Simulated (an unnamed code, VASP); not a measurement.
One calculation of SiTe7, two programs

```
CELL_PARAMETERS angstrom
4.59683 -4.40278 0.00854
4.59683 4.40278 0.00854
-0.41211 0.00000 6.35363
ATOMIC_POSITIONS crystal
Si 0.97790 0.97790 0.02207
Te 0.54549 0.00645 0.99344
Te 0.00645 0.54549 0.99344
Te 0.00644 0.00644 0.45453
Te 0.51343 0.01114 0.48649
Te 0.51154 0.51154 0.48798
Te 0.01114 0.51343 0.48649
Te 0.51339 0.51339 0.98843
```

Change from the starting cell: the structure that the rattled cell fell into.

Alike in both runs: functional PBE; k mesh 6 × 6 × 6; occupations gaussian, width 0.1 eV; no spin polarisation.

The unnamed code relaxed the structure, and its values are those at the end. VASP's run is a single point on that final structure, the one shown.

```csv
,VASP,unnamed code
version,VASP 6.6.1,unnamed code
potentials or method,"VASP PAW PBE potentials, release 64 (Si, Te)","scalar-relativistic, plane waves, PAW"
plane-wave cutoff (eV),500,420
valence electrons in the cell,46,116
```

|  | VASP | unnamed code | unnamed code less VASP |
| --- | --- | --- | --- |
| gap on the k mesh at the Fermi level (eV) | none | none | - |
| pressure (GPa) | 0.0 | 0.0 | +0.03 |
| rms of the force components (eV/Å) | 0.003 | 0.002 | -0.0006 |

A gap of «none» marks a metal or a gap that the smearing closes. With one functional, cell and mesh, what is left measures potentials, basis and numerics. VASP's potentials hold 46 valence electrons a cell and the unnamed code's 116, so a difference there can come from the potentials and not from the codes.

Neither program's run includes spin-orbit coupling.

How long it took:

- unnamed code: 9.6 min of wall time on 1 thread of an Intel Xeon Platinum 8259CL (Skylake/Cascade Lake), started by `dft run input.yaml --threads 1 --pin off --max-ram 2560MiB --backend cpu --events-out ev --progress --plain --runs-dir out`.

Each time is that of a single run on a shared host, so it is rough. The unnamed code's time covers its whole relaxation, of 6 steps. The unnamed code was a development build.
